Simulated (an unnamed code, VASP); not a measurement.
# CsSnI3: VASP beside the unnamed code

```
Cs Sn I
1.0
     6.24149    0.00000    0.00000
     0.00000    6.24149    0.00000
     0.00000    0.00000    6.24149
Cs Sn I
1 1 3
Cartesian
  0.0000 0.0000 0.0000
  3.1207 3.1207 3.1207
  3.1207 3.1207 0.0000
  3.1207 0.0000 3.1207
  0.0000 3.1207 3.1207
```

Alike in both runs: task single point; functional HSE06; k mesh 2 × 2 × 2; no spin polarisation.

|  | VASP | unnamed code |
| --- | --- | --- |
| version | VASP 6.6.1 | unnamed code |
| potentials or method | VASP PAW PBE potentials, release 64 (Cs_sv, Sn_d, I) | plane waves, PAW |
| plane-wave cutoff (eV) | 520 | 420 |
| occupations | gaussian, width 0.01 eV | fixed |
| valence electrons in the cell | 44 | 74 |

```csv
,VASP,unnamed code,unnamed code less VASP
gap on the k mesh at the Fermi level (eV),0.85,0.85,-0.002
pressure (GPa),1.4,1.4,+0.04
```

VASP's potentials hold 44 valence electrons a cell and the unnamed code's 74, so a difference there can come from the potentials and not from the codes. The unnamed code's warnings: stress exchange threshold loose, stress scf threshold loose.

The k mesh is coarse, so the values compare programs but aren't converged. Neither program's run includes spin-orbit coupling.

Time and hardware:

|  | VASP | unnamed code |
| --- | --- | --- |
| wall time | not given | 40 s |
| run on | 1 core | 4 threads |
| processor | Intel Xeon 6975P-C (Granite Rapids) | Intel Xeon Platinum 8375C (Ice Lake) |
| launch command | `mpirun -np 1 vasp_std > vasp.out` | `dft run input.yaml --threads 4 --pin off --max-ram 7372MiB --backend cpu --events-out ev --progress --plain --runs-dir out` |

Each run was timed once on a host shared with other jobs, which can slow it. A run may also have computed things that aren't shown. The unnamed code was a development build. These times show the scale of the cost.
